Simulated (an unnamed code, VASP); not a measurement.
**TaB3Mo2: VASP beside the unnamed code**

```xyz
6
Lattice="3.5304 0.0000 0.0000 -1.7652 3.0574 0.0000 0.0000 0.0000 5.9150" Properties=species:S:1:pos:R:3 pbc="T T T"
Ta    0.0000    0.0000    0.0000
B     1.7652    1.0191    2.0479
B     0.0000    2.0383    3.8671
B     0.0000    0.0000    2.9575
Mo    1.7652    1.0191    4.1446
Mo    0.0000    2.0383    1.7704
```

Change from the starting cell: species swapped into the Eu2H3Cl type (P-3m1, No. 164).

Alike in both runs: task relaxation of cell and atoms; functional PBE; k mesh 6 × 6 × 4; occupations gaussian, width 0.1 eV; no spin polarisation.

```csv
,VASP,unnamed code
version,VASP 6.6.1,unnamed code
potentials or method,"VASP PAW PBE potentials, release 64 (Ta_pv, B, Mo_sv)","scalar-relativistic, plane waves, PAW"
plane-wave cutoff (eV),600,420
valence electrons in the cell,48,50
```

```csv
,VASP,unnamed code,unnamed code less VASP
"gap on the k mesh at the Fermi level, each at its own relaxed structure (eV)",none,none,-
relaxed volume (Å³/atom),11.42,11.42,0.000
relaxed length of the cell vector where the two differ most in proportion (Å),7.805,7.810,+0.0045
```

A gap of «none» marks a metal or a gap that the smearing closes. VASP's potentials hold 48 valence electrons a cell and the unnamed code's 50, so a difference there can come from the potentials and not from the codes.

Spin-orbit coupling is off throughout.

Wall times: PBE cell relaxation in the unnamed code, 54 s on one thread of Arm Neoverse V1. The hosts were shared with other jobs. The unnamed code was a development build.
